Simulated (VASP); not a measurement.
Sc, 1 atom in the cell. It takes space group I4/mmm (No. 139, tetragonal). The conventional cell has a = 3.115 Å, b = 3.115 Å, c = 4.473 Å, α = 90.00°, β = 90.00°, γ = 90.00°. Sc (site symmetry 4/mmm) has 12 Sc at 3.11 to 3.14 Å within 4.1 Å. This isn't the form of Sc at room conditions, which is hcp. This cell differs from its parent crystal: strain -0.030 along x and y, -0.015 along z.

| Property | Result |
| --- | --- |
| Program | VASP 6.6.1 |
| Task | single point |
| Functional | PBEsol |
| Potentials or basis | VASP PAW PBE potentials, release 64 (Sc_sv) |
| Cutoff | 520 eV |
| k mesh | 18 × 18 × 18 |
| Occupations | gaussian, width 0.15 eV |
| Spin | no spin polarisation |
| Dipole correction | no |
| Further INCAR settings | ALGO = Normal; EDIFF = 1e-06; NBANDS = 12 |

Potentials or basis: VASP PAW PBE potentials, release 64 (Sc_sv).

The run is started by

```bash
$ cat potpaw_PBE.64/Sc_sv/POTCAR > POTCAR
$ mpirun -np 1 vasp_std > vasp.out
```

Hardware: 1 thread of Intel(R) Xeon(R) 6975P-C (Granite Rapids), with other jobs on the host.

Problem. Estimate the wall time of this run.

Solution. It took 32 s on 1 thread of Intel(R) Xeon(R) 6975P-C (Granite Rapids) (shared host), peak memory 0.23 GiB. Counts: scf iterations 11, k points 480.
